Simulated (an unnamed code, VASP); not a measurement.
**Two plane-wave programs on H3CN**

```
N C H
1.0
     7.66309    0.00000    0.00000
     0.00000    7.66309    0.00000
     0.00000    0.00000    7.66309
N C H
6 6 18
Cartesian
  2.7497 3.5194 8.8392
  3.2885 3.2993 7.9124
  5.1129 6.8731 5.6833
  4.5784 6.2878 4.9294
  5.5322 1.5774 2.2716
  5.9885 1.5110 3.2640
  1.3371 4.0907 4.9607
  -0.0380 4.1236 5.6185
  6.3024 4.6970 1.7745
  6.8295 6.1058 1.5539
  2.7485 7.3453 1.9763
  2.5229 7.5110 0.4799
  1.6237 3.0744 4.6838
  1.3635 4.6986 4.0542
  2.1060 4.4762 5.6339
  -0.2915 5.1306 5.9536
  -0.8178 3.7980 4.9261
  -0.0789 3.4676 6.4901
  6.0075 4.2314 0.8328
  7.0641 4.0631 2.2313
  5.4314 4.6937 2.4323
  7.1078 6.5733 2.5006
  7.7139 6.0994 0.9169
  6.0850 6.7432 1.0755
  2.8134 8.3138 2.4758
  1.9361 6.7902 2.4443
  3.6745 6.8074 2.1813
  2.4404 6.5441 -0.0198
  1.6061 8.0651 0.2730
  3.3471 8.0520 0.0141
```

Alike in both runs: functional r2SCAN; k mesh 1 × 1 × 1; occupations fermi-dirac, width 0.05 eV; no spin polarisation.

The unnamed code relaxed the structure, and its values are those at the end. VASP's run is a single point on that final structure, the one shown.

|  | VASP | unnamed code |
| --- | --- | --- |
| version | VASP 6.6.1 | unnamed code |
| potentials or method | VASP PAW PBE potentials, release 64 (N_h, C_h, H_h) | scalar-relativistic, plane waves, PAW |
| plane-wave cutoff (eV) | 1080 | 500 |
| valence electrons in the cell | 72 | 72 |

VASP gave:

* rms of the force components (eV/Å): 0.037

Task: Estimate the unnamed code's values.

Result: rms of the force components (eV/Å): 0.038.

VASP's potentials were made for PBE, not for r2SCAN. The functional is the same, so the differences come from potentials, cutoffs and numerics.

Cost of the runs:

- unnamed code: 263 s of wall time on 1 thread of an Arm Neoverse V2, started by `dft run input.yaml --threads 1 --pin off --max-ram 3072MiB --backend cpu --events-out ev --progress --plain --runs-dir out`.

Each run was timed once on a host shared with other jobs, which can slow it. The unnamed code's time covers its whole relaxation, of 14 steps. The unnamed code was a development build. These times show the scale of the cost.
